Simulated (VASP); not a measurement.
Set up this calculation in VASP 6.6.1, as the native input.

| Property | Result |
| --- | --- |
| Task | single point |
| Functional | PBE |
| Potentials or basis | VASP PAW PBE potentials, release 64 (Bi_d) |
| Cutoff | 520 eV |
| k mesh | 4 × 4 × 1 |
| Occupations | methfessel-paxton, width 0.2 eV |
| Spin | no spin polarisation |
| Dipole correction | yes |
| Further INCAR settings | ALGO = Normal; EDIFF = 1e-06; NBANDS = 38 |

The structure of Bi lies in POSCAR:

```
Bi
1.0
    5.1182504689      0.0000000000      0.0000000000
    0.0000000000      4.5196968759      0.0000000000
    0.0000000000      0.0000000000     29.3597916812
Bi
4
Direct
    0.0480844891      0.0000000000      0.3738669590
    0.4519155109      0.5000000000      0.3738669590
    0.5480844891      0.5000000000      0.2732765973
    0.9519155109      0.0000000000      0.2732765973
```

One way to write it, as run:

INCAR

```
  PREC = Accurate
  ENCUT = 520
  EDIFF = 1E-6
  ISMEAR = 1
  SIGMA = 0.2
  LREAL = False
  LASPH = True
  NELM = 100
  ALGO = Normal
  ISIF = 2
  LWAVE = False
  LCHARG = False
  LDIPOL = True
  IDIPOL = 3
  DIPOL = 0.5 0.5 0.324
  GGA = PE
  NBANDS = 38
```

KPOINTS

```
regular mesh
0
Gamma
  4 4 1
```

Potentials or basis: VASP PAW PBE potentials, release 64 (Bi_d).

Run with:

```bash
$ cat potpaw_PBE.64/Bi_d/POTCAR > POTCAR
$ mpirun -np 1 vasp_std > vasp.out
```

Results of the run:

| Item | Value |
| --- | --- |
| Largest force | 0.167 eV/Å |

Run time: 4.2 min on 1 thread of Intel(R) Xeon(R) 6975P-C (Granite Rapids), on a shared host, peak memory 0.69 GiB.
